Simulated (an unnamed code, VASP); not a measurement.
Two plane-wave programs on Si4Ru

```
CELL_PARAMETERS angstrom
3.00720 0.00000 0.00000
0.00000 3.00720 0.00000
0.00000 0.00000 8.19200
ATOMIC_POSITIONS crystal
Si 0.50000 0.50000 0.84823
Si 0.50000 0.50000 0.15177
Si 0.00000 0.00000 0.32150
Si 0.00000 0.00000 0.67850
Ru 0.50000 0.50000 0.50000
```

Alike in both runs: functional PBE; k mesh 6 × 6 × 2; occupations gaussian, width 0.1 eV; no spin polarisation.

The unnamed code relaxed the structure, and its values are those at the end. VASP's run is a single point on that final structure, the one shown.

```csv
,VASP,unnamed code
version,VASP 6.6.1,unnamed code
potentials or method,"VASP PAW PBE potentials, release 64 (Si, Ru_pv)","scalar-relativistic, plane waves, PAW"
plane-wave cutoff (eV),520,420
valence electrons in the cell,30,32
```

|  | VASP | unnamed code | unnamed code less VASP |
| --- | --- | --- | --- |
| gap on the k mesh at the Fermi level (eV) | none | none | - |
| pressure (GPa) | 0.0 | 0.1 | +0.05 |
| rms of the force components (eV/Å) | 0.006 | 0.006 | -0.0004 |

A gap of «none» marks a metal or a gap that the smearing closes. The functional is the same, so the differences come from potentials, cutoffs and numerics. VASP's potentials hold 30 valence electrons a cell and the unnamed code's 32, so a difference there can come from the potentials and not from the codes.

The k mesh is coarse, so the values compare programs but aren't converged.

Cost of the runs:

- unnamed code: 16 s of wall time on 1 thread of an Intel Xeon Platinum 8259CL (Skylake/Cascade Lake), started by `dft run input.yaml --threads 1 --pin off --max-ram 2560MiB --backend cpu --events-out ev --progress --plain --runs-dir out`.

Each run was timed once on a shared host, so it is rough. The unnamed code's time covers its whole relaxation, of 4 steps. The unnamed code was a development build. These times show the scale of the cost.
